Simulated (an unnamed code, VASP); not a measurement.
Ge in VASP and in the unnamed code

INCAR

```
SYSTEM = Ge
PREC = Accurate
ENCUT = 500
EDIFF = 1E-7
ISMEAR = 0
SIGMA = 0.1
LREAL = .FALSE.
LASPH = .TRUE.
NELM = 120
ALGO = Normal
ISIF = 3
LWAVE = .FALSE.
LCHARG = .FALSE.
GGA = PE
IBRION = 2
NSW = 80
EDIFFG = -0.05
GGA_COMPAT = .FALSE.
NELMIN = 4
```

KPOINTS

```
regular mesh
0
G
  6 6 8
  0 0 0
```

POSCAR

```
Ge
1.0
    3.7685868210      0.0000000000      0.0000000000
   -1.8842934105      3.2636919233      0.0000000000
    0.0000000000      0.0000000000      2.3306483036
Ge
3
Direct
    0.0000000000      0.0000000000      0.0000000000
    0.3333333333      0.6666666667      0.5000000000
    0.6666666667      0.3333333333      0.5000000000
```

Input for the unnamed code:

```yaml
crystal:
  lattice:
    - [3.768586821, 0.0, 0.0]
    - [-1.8842934105, 3.2636919233, 0.0]
    - [0.0, 0.0, 2.3306483036]
  atoms:
    - { symbol: Ge, position: [0.0, 0.0, 0.0] }
    - { symbol: Ge, position: [0.3333333333, 0.6666666667, 0.5] }
    - { symbol: Ge, position: [0.6666666667, 0.3333333333, 0.5] }
basis:
  ecutwfc: 420
kpoints:
  mp_grid: { grid: [6, 6, 8] }
hamiltonian:
  xc: pbe
scf:
  occupations: { method: gaussian, width: 0.1 }
output:
  forces: true
  stress: true
  eigenvalues: true
relax:
  adjacent_minimum: "off"
  f_tol: 0.05
  max_steps: 60
  cell: { stress_tol: 0.5 }
```

Alike in both runs: task relaxation of cell and atoms; functional PBE; k mesh 6 × 6 × 8; occupations gaussian, width 0.1 eV; no spin polarisation.

|  | VASP | unnamed code |
| --- | --- | --- |
| version | VASP 6.6.1 | unnamed code |
| potentials or method | VASP PAW PBE potentials, release 64 (Ge_d), cutoff 500 eV | scalar-relativistic, plane waves, PAW |
| valence electrons in the cell | 42 | 42 |

|  | VASP | unnamed code | unnamed code less VASP |
| --- | --- | --- | --- |
| gap on the k mesh at the Fermi level, each at its own relaxed structure (eV) | none | none | - |
| relaxed volume (Å³/atom) | 19.14 | 19.22 | +0.078 |
| relaxed length of the cell vector where the two differ most in proportion (Å) | 4.816 | 4.827 | +0.0113 |

A gap of «none» marks a metal or a gap that the smearing closes.

Noted on VASP's run: the volume moved by over 15 %.
